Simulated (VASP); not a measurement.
Here is a VASP 6.6.1 calculation.

File INCAR:

```
PREC     = Accurate       # precision mode
ENCUT    = 520            # plane-wave cutoff, eV
EDIFF    = 1E-6           # SCF threshold, eV
ISMEAR   = -1             # smearing method
SIGMA    = 0.05           # smearing width, eV
LREAL    = Auto         
LASPH    = T              # aspherical terms in the spheres
NELM     = 120            # most SCF steps
ALGO     = Normal         # electronic algorithm
ISIF     = 2              # what is computed and relaxed
LWAVE    = F              # write WAVECAR
LCHARG   = T              # write CHGCAR
GGA      = PS             # functional
LELF     = T              # ELF
LVHAR    = T            
NELECT   = 376.0        
ISYM     = -1           
NBANDS   = 230            # bands
GGA_COMPAT= F
```

The input KPOINTS:

```
explicit points
1
Reciprocal
  0.25000000   0.25000000   0.25000000 1
```

Contents of POSCAR:

```
Si24O47
1.0
    8.3886930000      0.0000000000      0.0000000000
    0.0000000000      8.3886930000      0.0000000000
    0.0000000000      0.0000000000      8.0356430000
Si O
24 47
Direct
    0.0001700000      0.0036600000      0.0015200000
    0.0011600000      0.0020300000      0.3307600000
    0.0010000000      0.0023100000      0.6701600000
    0.9988100000      0.4977900000      0.0031400000
    0.0178800000      0.5204300000      0.3361100000
    0.9971400000      0.4971600000      0.6676300000
    0.4973800000      0.9963500000      0.9976400000
    0.4999000000      0.9948300000      0.3324700000
    0.4974200000      0.9965800000      0.6669000000
    0.4969500000      0.5024000000      0.9988800000
    0.5179500000      0.4977400000      0.3227200000
    0.4920400000      0.5112600000      0.6817400000
    0.2539400000      0.2478000000      0.1678800000
    0.2546200000      0.2488300000      0.4989900000
    0.2495900000      0.2494000000      0.8341000000
    0.2556400000      0.7514200000      0.1652800000
    0.2424800000      0.7641700000      0.5028300000
    0.2433600000      0.7512100000      0.8352200000
    0.7322400000      0.2415600000      0.1622000000
    0.7520600000      0.2288200000      0.5085200000
    0.7503600000      0.2526300000      0.8357600000
    0.7503600000      0.7536700000      0.1653900000
    0.7510600000      0.7518200000      0.4991400000
    0.7524400000      0.7497700000      0.8337200000
    0.1519300000      0.1539000000      0.0014800000
    0.1564100000      0.1525000000      0.3339600000
    0.1534000000      0.1549800000      0.6661100000
    0.1520500000      0.6523900000      0.0040700000
    0.1637900000      0.6574800000      0.3370000000
    0.1574500000      0.6506700000      0.6632600000
    0.6501700000      0.1488800000      0.9947600000
    0.6548200000      0.1379100000      0.3319300000
    0.6462900000      0.1563800000      0.6673800000
    0.6558700000      0.6518200000      0.9991000000
    0.6548800000      0.6579500000      0.3294200000
    0.6571700000      0.6467600000      0.6659100000
    0.3438200000      0.3487300000      0.9996600000
    0.3583200000      0.3433800000      0.3345500000
    0.3512500000      0.3481800000      0.6656800000
    0.3448200000      0.8473800000      0.9989900000
    0.3494000000      0.8454200000      0.3365800000
    0.3473400000      0.8433500000      0.6660100000
    0.8430000000      0.3468700000      0.0060000000
    0.7217100000      0.3893000000      0.3979000000
    0.8445100000      0.3453200000      0.6707000000
    0.8486400000      0.8495200000      0.0012700000
    0.8478400000      0.8513500000      0.3330700000
    0.8473700000      0.8493300000      0.6663200000
    0.0927800000      0.4016700000      0.1755800000
    0.0906200000      0.4005000000      0.4952600000
    0.0963600000      0.4023600000      0.8340700000
    0.0970100000      0.9051000000      0.1676500000
    0.0949300000      0.9069800000      0.5009100000
    0.0966500000      0.9038100000      0.8336000000
    0.5924600000      0.3977300000      0.1520200000
    0.5938100000      0.4047800000      0.8310600000
    0.5945100000      0.8994200000      0.1631600000
    0.5970100000      0.9003900000      0.5020900000
    0.5960400000      0.9003000000      0.8312300000
    0.4037700000      0.0946500000      0.1655300000
    0.4034100000      0.0940300000      0.5003800000
    0.4006100000      0.0946200000      0.8323800000
    0.4064200000      0.5973800000      0.1670600000
    0.4321400000      0.5728500000      0.4970200000
    0.3988600000      0.6024700000      0.8384100000
    0.9018800000      0.1073900000      0.1720700000
    0.9071400000      0.1026500000      0.4977200000
    0.9021500000      0.0986300000      0.8339100000
    0.9035600000      0.5946800000      0.1735600000
    0.9088700000      0.6021200000      0.4992500000
    0.9053900000      0.5976000000      0.8347400000
```

Potentials or basis: VASP PAW PBE potentials, release 64 (Si, O).

Run with:

```bash
$ cat potpaw_PBE.64/Si/POTCAR potpaw_PBE.64/O/POTCAR > POTCAR
$ mpirun -np 1 vasp_std > vasp.out
```

(1) Predict the largest force.

Results:

(1) 0.121 eV/Å.

Caveat: the cell carries a net charge on a neutralising background, which shifts energy and pressure; the PAW data sets were made with another functional, which shifts forces and pressure a little.

Time and hardware: the PBEsol single point behind this (71 atoms in its input) took 5.7 min (wall time) on one MPI rank of Intel Xeon Platinum 8259CL (Skylake/Cascade Lake). The host was shared with other jobs.
